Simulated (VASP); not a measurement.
# Al2Cu (Cm) in VASP: further runs

The runs below take Al2Cu through single point, with r2SCAN.

All numbers are computed with VASP 6.6.1; they aren't measurements. Logs are shortened: lines on timing, memory, paths and dates and some standing lists are left out, and cuts for length are marked.

## (1) The cell of the first run

Symmetry: Cm, No. 8, monoclinic system. Conventional cell: a = 5.781 Å, b = 5.781 Å, c = 2.851 Å, α = 90.00°, β = 90.00°, γ = 90.00°. Al (site symmetry 1) has 4 Cu at 2.16 to 2.85 Å and 6 Al at 2.85 to 2.89 Å within 2.9 Å. Cu (site symmetry m) has 8 Al at 2.16 to 2.85 Å and 2 Cu at 2.85 Å within 2.9 Å.

## (2) Single point, r2SCAN (atom 3 (Cu) moved by (-0.300, -0.300) A along [1 1 0] and z)

Contents of POSCAR:

```
Al2Cu
1.0
    4.0880282815      0.0000000000      0.0000000000
    0.0000000000      4.0880282815      0.0000000000
    0.0000000000      0.0000000000      2.8513253939
Al Cu
2 1
Direct
    0.5000000000      0.0000000000      0.5000000000
    0.0000000000      0.5000000000      0.5000000000
   -0.0518910388     -0.0518910388     -0.1052142280
```

Contents of INCAR.step1:

```
ALGO = Normal
EDIFF = 1E-4
ENCUT = 520
GGA = PE
ISMEAR = 0
LASPH = True
LCHARG = False
LREAL = False
LWAVE = True
NBANDS = 16
NELM = 60
PREC = Accurate
SIGMA = 0.15
```

Contents of INCAR.step2:

```
ALGO = Normal
EDIFF = 1E-6
ENCUT = 520
ISIF = 2
ISMEAR = 0
ISTART = 1
LASPH = True
LCHARG = False
LMIXTAU = True
LREAL = False
LWAVE = False
METAGGA = R2SCAN
NBANDS = 16
NELM = 60
PREC = Accurate
SIGMA = 0.15
```

Contents of KPOINTS:

```
k-points
0
Gamma
  12 12 16
```

Potentials or basis: VASP PAW PBE potentials, release 64 (Al, Cu).

Started as:

```bash
cat potpaw_PBE.64/Al/POTCAR potpaw_PBE.64/Cu/POTCAR > POTCAR
cp INCAR.step1 INCAR
mpirun -np 1 vasp_std > vasp.out
cp INCAR.step2 INCAR
mpirun -np 1 vasp_std > vasp.out
```

OUTCAR:

```text
EDIFF = 1E-6
   ENCUT = 520
   ISIF = 2
   ISMEAR = 0
   ISTART = 1
   LASPH = True
   LREAL = False
   METAGGA = R2SCAN
   NELM = 60
   PREC = Accurate

 ion  position               nearest neighbor table
   1  0.500  0.000  0.500-   3 2.16   3 2.53   3 2.53   3 2.85   2 2.89   2 2.89   2 2.89   2 2.89

   2  0.000  0.500  0.500-   3 2.16   3 2.53   3 2.53   3 2.85   1 2.89   1 2.89   1 2.89   1 2.89

   3  0.948  0.948  0.895-   1 2.16   2 2.16   1 2.53   2 2.53   1 2.53   2 2.53   2 2.85   1 2.85

  LATTYP: Found a simple tetragonal cell.
 ALAT       =     4.0880282815
 C/A-ratio  =     0.6974818170

  Lattice vectors:

 A1 = (   4.0880282815,   0.0000000000,   0.0000000000)
 A2 = (   0.0000000000,   4.0880282815,   0.0000000000)
 A3 = (   0.0000000000,   0.0000000000,   2.8513253939)

Analysis of symmetry for initial positions (statically):
=====================================================================
 Subroutine PRICEL returns:
 Original cell was already a primitive cell.

 Routine SETGRP: Setting up the symmetry group for a
 simple tetragonal supercell.

 Subroutine GETGRP returns: Found  2 space group operations
 (whereof  2 operations were pure point group operations)
 out of a pool of 16 trial point group operations.

The static configuration has the point symmetry C_1h.

Analysis of symmetry for dynamics (positions and initial velocities):
=====================================================================
 Subroutine PRICEL returns:
 Original cell was already a primitive cell.

 Routine SETGRP: Setting up the symmetry group for a
 simple tetragonal supercell.

 Subroutine GETGRP returns: Found  2 space group operations
 (whereof  2 operations were pure point group operations)
 out of a pool of 16 trial point group operations.

The dynamic configuration has the point symmetry C_1h.

 Subroutine INISYM returns: Found  2 space group operations
 (whereof  2 operations are pure point group operations),
 and found     1 'primitive' translations

----------------------------------------------------------------------------------------

                                     Primitive cell

  volume of cell :      47.6513

  direct lattice vectors                    reciprocal lattice vectors
     4.088028281  0.000000000  0.000000000     0.244616703  0.000000000  0.000000000
     0.000000000  4.088028281  0.000000000     0.000000000  0.244616703  0.000000000
     0.000000000  0.000000000  2.851325394     0.000000000  0.000000000  0.350714093

  length of vectors
     4.088028281  4.088028281  2.851325394     0.244616703  0.244616703  0.350714093

  position of ions in fractional coordinates (direct lattice)
     0.500000000  0.000000000  0.500000000
     0.000000000  0.500000000  0.500000000
     0.948108961  0.948108961  0.894785772

  ion indices of the primitive-cell ions
   primitive index   ion index
                 1           1
                 2           2
                 3           3

----------------------------------------------------------------------------------------

 KPOINTS: k-points

Automatic generation of k-mesh.
 Grid dimensions read from file:
 generate k-points for:   12   12   16

 Generating k-lattice:

  Cartesian coordinates                     Fractional coordinates (reciprocal lattice)
     0.020384725  0.000000000  0.000000000     0.083333333  0.000000000  0.000000000
     0.000000000  0.020384725  0.000000000     0.000000000  0.083333333  0.000000000
     0.000000000  0.000000000  0.021919631     0.000000000  0.000000000  0.062500000

  Length of vectors
     0.020384725  0.020384725  0.021919631

  Shift w.r.t. Gamma in fractional coordinates (k-lattice)
     0.000000000  0.000000000  0.000000000

 Subroutine IBZKPT returns following result:
 ===========================================

 Found    632 irreducible k-points:

 Following reciprocal coordinates:
            Coordinates               Weight
  0.000000  0.000000  0.000000      1.000000
  0.083333  0.000000  0.000000      4.000000
  0.166667  0.000000  0.000000      4.000000
  0.250000  0.000000  0.000000      4.000000
  0.333333  0.000000  0.000000      4.000000
  0.416667  0.000000  0.000000      4.000000
[... 16 lines left out ...]
  0.333333  0.166667  0.000000      4.000000
 -0.166667  0.333333  0.000000      4.000000
 [... further k-points ...]
   k-points           NKPTS =    632   k-points in BZ     NKDIM =    632   number of bands    NBANDS=     16
   number of dos      NEDOS =    301   number of ions     NIONS =      3
   total plane-waves  NPLWV =  21600
   dimension x,y,z NGX =    30 NGY =   30 NGZ =   24
   dimension x,y,z NGXF=    60 NGYF=   60 NGZF=   48
   ions per type =               2   1
   NGX,Y,Z   is equivalent  to a cutoff of  12.20, 12.20, 13.99 a.u.
   NGXF,Y,Z  is equivalent  to a cutoff of  24.40, 24.40, 27.99 a.u.
 SYSTEM =  unknown system
   PREC   = accura    normal or accurate (medium, high low for compatibility)
   ISTART =      1    job   : 0-new  1-cont  2-samecut
   ICHARG =      0    charge: 1-file 2-atom 10-const
   ISPIN  =      1    spin polarized calculation?
   LNONCOLLINEAR =      F non collinear calculations
   LSORBIT =      F    spin-orbit coupling
   LASPH  =      T    aspherical Exc in radial PAW
   ENCUT  =  520.0 eV  38.22 Ry    6.18 a.u.   7.60  7.60  5.30*2*pi/ulx,y,z
   NELM   =     60;   NELMIN=  2; NELMDL=  0     # of ELM steps
   EDIFF  = 0.1E-05   stopping-criterion for ELM
   LREAL  =      F    real-space projection
   EDIFFG = 0.1E-04   stopping-criterion for IOM
   NSW    =      0    number of steps for IOM
   IBRION =     -1    ionic relax: 0-MD 1-quasi-New 2-CG
   NFREE  =      0    steps in history (QN), initial steepest desc. (CG)
   ISIF   =      2    stress and relaxation
   ISYM   =      2    0-nonsym 1-usesym 2-fastsym
   POTIM  = 0.5000    time-step for ionic-motion
   TEBEG  =    0.0;   TEEND  =   0.0 temperature during run
   PSTRESS=    0.0 pullay stress
   NELECT =      17.0000    total number of electrons
   NUPDOWN=      -1.0000    fix difference up-down
   EMIN   =  10.00;   EMAX   =-10.00  energy-range for DOS
   EFERMI =   0.00;   METHOD = LEGACY
   ISMEAR =     0;   SIGMA  =   0.15  broadening in eV -4-tet -1-fermi 0-gaus
   EFERMI_NEDOS =   21; number of points for ismear=-14 and -15
   IALGO  =     38    algorithm
   IMIX   =      4    mixing-type and parameters
     AMIX     =   0.40;   BMIX     =  1.00
     AMIX_MAG =   1.60;   BMIX_MAG =  1.00
  volume/ion in A,a.u.               =      15.88       107.19
  Fermi-wavevector in a.u.,A,eV,Ry     =   1.161091  2.194144 18.342456  1.348132
  Thomas-Fermi vector in A             =   2.297667
   LORBIT       =      0    0 simple, 1 ext, 2 COOP (PROOUT), +10 PAW based schemes
   METAGGA = R2SCAN    functional components
   LHFCALC =     F    Hartree Fock is set to
   AEXX    =    0.0000 exact exchange contribution
   IVDW    =     0    specifies the selected vdW correction
   LEPSILON=     F    determine dielectric tensor
   LRPA    =     F    only Hartree local field effects (RPA)
 non-spin polarized calculation
 Gauss-broadening in eV      SIGMA  =   0.15
  energy-cutoff  :      520.00
  volume of cell :       47.65
 maximum number of plane-waves:      1312
   NGX = 15   NGY = 15   NGZ = 11

 number of electron      16.9999984 magnetization

 Free energy of the ion-electron system (eV)
  ---------------------------------------------------
  ext. energy  EPLUGINS =         0.00000000
  ---------------------------------------------------
  free energy    TOTEN  =       -23.73914552 eV

  energy without entropy =      -23.73137571  energy(sigma->0) =      -23.73526061

 E-fermi :   7.2758     XC(G=0): -11.1881

 val. band max:        7.2720040976   @ k =   0.5000   0.0833   0.3125
 cond. band min:       7.2768609238   @ k =  -0.0833  -0.0833   0.3750
 fundamental gap:      0.0048568263
 Fermi energy:         7.2757926883

 k-point     1 :       0.0000    0.0000    0.0000
  band No.  band energies     occupation
      1      -3.9269      2.00000
      2       1.4290      2.00000
      3       1.8766      2.00000
      4       2.5341      2.00000
      5       2.7468      2.00000
      6       2.8515      2.00000
[... 8 lines left out ...]
     15      15.1681      0.00000
     16      20.7447      0.00000

 k-point     2 :       0.0833    0.0000    0.0000
  band No.  band energies     occupation
      1      -3.8645      2.00000
      2       1.3975      2.00000
      3       1.8669      2.00000
      4       2.5145      2.00000
      5       2.7447      2.00000
      6       2.8490      2.00000
[... 8 lines left out ...]
     15      15.8470      0.00000
     16      20.7411      0.00000

 k-point     3 :       0.1667    0.0000    0.0000
  band No.  band energies     occupation
      1      -3.6789      2.00000
      2       1.2469      2.00000
      3       1.8440      2.00000
      4       2.4649      2.00000
      5       2.7303      2.00000
      6       2.8404      2.00000
[... 8 lines left out ...]
     15      17.3627      0.00000
     16      20.0331      0.00000

 k-point     4 :       0.2500    0.0000    0.0000
  band No.  band energies     occupation
      1      -3.3764      2.00000
      2       0.8336      2.00000
      3       1.8308      2.00000
      4       2.4039      2.00000
      5       2.6635      2.00000
      6       2.8219      2.00000
[... 8 lines left out ...]
     15      19.0134      0.00000
     16      19.2173      0.00000
[... 324 lines left out ...]
 k-point    22 :      -0.1667    0.2500    0.0000
  band No.  band energies     occupation
      1      -3.1260      2.00000
      2       0.9177      2.00000
      3       1.7319      2.00000
      4       2.2448      2.00000
      5       2.7053      2.00000
      6       2.8112      2.00000
[... 8 lines left out ...]
     15      18.6561      0.00000
     16      19.3573      0.00000

 k-point    23 :       0.3333    0.1667    0.0000
  band No.  band energies     occupation
      1      -2.7272      2.00000
      2       0.3569      2.00000
      3       1.7094      2.00000
      4       2.2848      2.00000
      5       2.5765      2.00000
      6       2.8010      2.00000
[... 8 lines left out ...]
     15      18.5275      0.00000
     16      20.1127      0.00000

 k-point    24 :      -0.1667    0.3333    0.0000
  band No.  band energies     occupation
      1      -2.7222      2.00000
      2       0.3358      2.00000
      3       1.7528      2.00000
      4       2.1993      2.00000
      5       2.6049      2.00000
      6       2.7930      2.00000
[... 8 lines left out ...]
     15      18.5066      0.00000
     16      19.9477      0.00000

 [... further k-points ...]
[... 5 lines left out ...]
  --------------------------------------------------------------------------------------
  -------------------------------------------------------------------------------------
  Total        2.2415208      2.2415208      1.3923144     -0.6312147      1.3701522      1.3701527
  in kB       75.3665760     75.3665760     46.8137390    -21.2233091     46.0685801     46.0685963
  external PRESSURE =      65.8489637 kB  Pullay stress =       0.0000000 kB

 VOLUME and BASIS-vectors are now :
 -----------------------------------------------------------------------------
  energy-cutoff  :      520.00
  volume of cell :       47.65
      direct lattice vectors                 reciprocal lattice vectors
     4.088028281  0.000000000  0.000000000     0.244616703  0.000000000  0.000000000
     0.000000000  4.088028281  0.000000000     0.000000000  0.244616703  0.000000000
     0.000000000  0.000000000  2.851325394     0.000000000  0.000000000  0.350714093

 POSITION                                       TOTAL-FORCE (eV/Angst)
 -----------------------------------------------------------------------------------
      2.04401      0.00000      1.42566        -2.050402      0.177792     -1.207383
      0.00000      2.04401      1.42566         0.177792     -2.050402     -1.207383
      3.87590      3.87590      2.55133         1.872610      1.872610      2.414765
 -----------------------------------------------------------------------------------
    total drift:                                0.000366      0.000366      0.001216

  FREE ENERGIE OF THE ION-ELECTRON SYSTEM (eV)
  ---------------------------------------------------
  free  energy   TOTEN  =       -23.7391455177 eV

  energy  without entropy=      -23.7313757114  energy(sigma->0) =      -23.73526061
```

Run time: 14 min. Hardware: 1 thread of Intel Xeon 6975P-C (Granite Rapids), shared host; peak memory 0.54 GiB.

Results:

```
Free energy            : -23.7391 eV
Pressure               : 6.6 GPa
Largest force          : 3.584 eV/Å
Band gap on the k mesh : zero (an odd number of electrons rules out a gap without spin polarisation)
```

Forces on the atoms (eV/Å):
```
Al  -2.050  0.178 -1.207
Al   0.178 -2.050 -1.207
Cu   1.873  1.873  2.415
```

Stress tensor (GPa, compression positive):
```
 7.54 -2.12  4.61
-2.12  7.54  4.61
 4.61  4.61  4.68
```

Levels at points of the mesh, in eV from the Fermi level:
```
           k point  band 6  band 7  band 8  band 9  band 10  band 11  band 12  band 13
(0.00, 0.00, 0.00)   -4.42   -2.59   -2.47    0.01     0.97     6.51     6.69     6.78
(0.50, 0.00, 0.00)   -4.49   -4.40   -1.11    1.41     2.03     2.27     8.48     9.07
(0.50, 0.50, 0.00)   -4.70   -4.48   -4.39   -2.67     9.17     9.19    10.24    10.33
(0.00, 0.00, 0.50)   -4.54   -3.25    1.73    2.03     2.73     3.10     3.53     4.03
(0.50, 0.00, 0.50)   -4.54   -3.28   -2.63   -1.70     3.54     4.13     4.96     5.97
(0.50, 0.50, 0.50)   -3.56   -2.43   -2.39   -0.83    -0.72     0.12     0.17     2.61
```

Caveat: the cell differs from its parent crystal (atom 3 (Cu) moved by (-0.300, -0.300) A along [1 1 0] and z); the cell stands under pressure; the PAW data sets were made with another functional, which shifts forces and pressure a little.

## (3) Single point, r2SCAN (atom 3 (Cu) moved by (-0.300, -0.150) A along [1 1 0] and z)

Edit POSCAR of step 2 so:

```diff
@@ -10,2 +10,2 @@
     0.0000000000      0.5000000000      0.5000000000
-   -0.0518910388     -0.0518910388     -0.1052142280
+   -0.0518910388     -0.0518910388     -0.0526071140
```

Contents of INCAR.step1:

```
  PREC = Accurate
  ENCUT = 520
  ISMEAR = 0
  SIGMA = 0.15
  LREAL = F
  LASPH = T
  NELM = 60
  NBANDS = 16
  GGA = PE
  ALGO = Normal
  EDIFF = 1E-4
  LWAVE = T
  LCHARG = F
```

Contents of INCAR.step2:

```
  PREC = Accurate
  ENCUT = 520
  EDIFF = 1E-6
  ISMEAR = 0
  SIGMA = 0.15
  LREAL = F
  LASPH = T
  NELM = 60
  ALGO = Normal
  ISIF = 2
  LWAVE = F
  LCHARG = T
  METAGGA = R2SCAN
  LMIXTAU = T
  LELF = T
  LVHAR = T
  NBANDS = 16
  ISTART = 1
```

Contents of KPOINTS:

```
regular mesh
0
Gamma
  12 12 16
```

Potentials or basis: VASP PAW PBE potentials, release 64 (Al, Cu).

Started as:

```bash
cat potpaw_PBE.64/Al/POTCAR potpaw_PBE.64/Cu/POTCAR > POTCAR
cp INCAR.step1 INCAR
mpirun -np 1 vasp_std > vasp.out
cp INCAR.step2 INCAR
mpirun -np 1 vasp_std > vasp.out
```

OUTCAR:

```text
PREC = Accurate
   ENCUT = 520
   EDIFF = 1E-6
   ISMEAR = 0
   LREAL = F
   LASPH = T
   NELM = 60
   ISIF = 2
   METAGGA = R2SCAN
   ISTART = 1

 ion  position               nearest neighbor table
   1  0.500  0.000  0.500-   3 2.24   3 2.43   3 2.60   3 2.76   2 2.89   2 2.89   2 2.89   2 2.89

   2  0.000  0.500  0.500-   3 2.24   3 2.43   3 2.60   3 2.76   1 2.89   1 2.89   1 2.89   1 2.89

   3  0.948  0.948  0.947-   1 2.24   2 2.24   1 2.43   2 2.43   1 2.60   2 2.60   2 2.76   1 2.76

  LATTYP: Found a simple tetragonal cell.
 ALAT       =     4.0880282815
[... 635 lines left out ...]
      6       2.8709      2.00000
[... 8 lines left out ...]
     15      18.5914      0.00000
     16      20.0129      0.00000

 [... further k-points ...]
[... 5 lines left out ...]
  --------------------------------------------------------------------------------------
  -------------------------------------------------------------------------------------
  Total        1.1946311      1.1946311      1.1314326     -0.4807927      0.7021665      0.7021642
  in kB       40.1670416     40.1670416     38.0421179    -16.1656775     23.6089194     23.6088441
  external PRESSURE =      39.4587337 kB  Pullay stress =       0.0000000 kB

 VOLUME and BASIS-vectors are now :
 -----------------------------------------------------------------------------
  energy-cutoff  :      520.00
  volume of cell :       47.65
      direct lattice vectors                 reciprocal lattice vectors
     4.088028281  0.000000000  0.000000000     0.244616703  0.000000000  0.000000000
     0.000000000  4.088028281  0.000000000     0.000000000  0.244616703  0.000000000
     0.000000000  0.000000000  2.851325394     0.000000000  0.000000000  0.350714093

 POSITION                                       TOTAL-FORCE (eV/Angst)
 -----------------------------------------------------------------------------------
      2.04401      0.00000      1.42566        -1.696878      0.118931     -0.612053
      0.00000      2.04401      1.42566         0.118931     -1.696878     -0.612053
      3.87590      3.87590      2.70133         1.577947      1.577947      1.224106
 -----------------------------------------------------------------------------------
    total drift:                                0.001480      0.001480     -0.000692

  FREE ENERGIE OF THE ION-ELECTRON SYSTEM (eV)
  ---------------------------------------------------
  free  energy   TOTEN  =       -24.0129069586 eV

  energy  without entropy=      -24.0055472320  energy(sigma->0) =      -24.00922710
```

OSZICAR.step1:

```text
N       E                     dE             d eps       ncg     rms          rms(c)
DAV:   1     0.588979193626E+02    0.58898E+02   -0.60864E+03 20240   0.110E+03
DAV:   2    -0.104917260956E+02   -0.69390E+02   -0.61427E+02 21392   0.199E+02
DAV:   3    -0.129411279943E+02   -0.24494E+01   -0.24016E+01 27480   0.418E+01
DAV:   4    -0.129970104303E+02   -0.55882E-01   -0.55863E-01 24024   0.541E+00
DAV:   5    -0.129998037252E+02   -0.27933E-02   -0.27932E-02 32040   0.134E+00    0.135E+01
DAV:   6    -0.143174020732E+02   -0.13176E+01   -0.31563E+01 23056   0.198E+02    0.106E+01
DAV:   7    -0.109807639053E+02    0.33366E+01   -0.87129E+00 25392   0.817E+01    0.175E+00
DAV:   8    -0.109577358194E+02    0.23028E-01   -0.11809E+00 30504   0.309E+01    0.229E+00
DAV:   9    -0.108821178007E+02    0.75618E-01   -0.27852E-01 25944   0.178E+01    0.244E-01
DAV:  10    -0.108840268337E+02   -0.19090E-02   -0.19784E-02 31296   0.396E+00    0.276E-01
DAV:  11    -0.108826212113E+02    0.14056E-02   -0.54495E-03 27312   0.256E+00    0.525E-02
DAV:  12    -0.108826130613E+02    0.81500E-05   -0.39508E-04 22528   0.469E-01
   1 F= -.10882613E+02 E0= -.10878344E+02  d E =-.853756E-02
```

It took 12 min on 1 thread of Intel Xeon 6975P-C (Granite Rapids), shared host; peak memory 0.54 GiB.

Results:

| Property | Result |
| --- | --- |
| Free energy | -24.0129 eV |
| Pressure | 3.9 GPa |
| Largest force | 2.545 eV/Å |
| Band gap on the k mesh | zero (an odd number of electrons rules out a gap without spin polarisation) |

Forces in eV/Å, atoms in the order of the input:
```
Al  -1.697  0.119 -0.612
Al   0.119 -1.697 -0.612
Cu   1.578  1.578  1.224
```

Caveat: the cell differs from its parent crystal (atom 3 (Cu) moved by (-0.300, -0.150) A along [1 1 0] and z); the cell stands under pressure; the PAW data sets were made with another functional, which shifts forces and pressure a little.
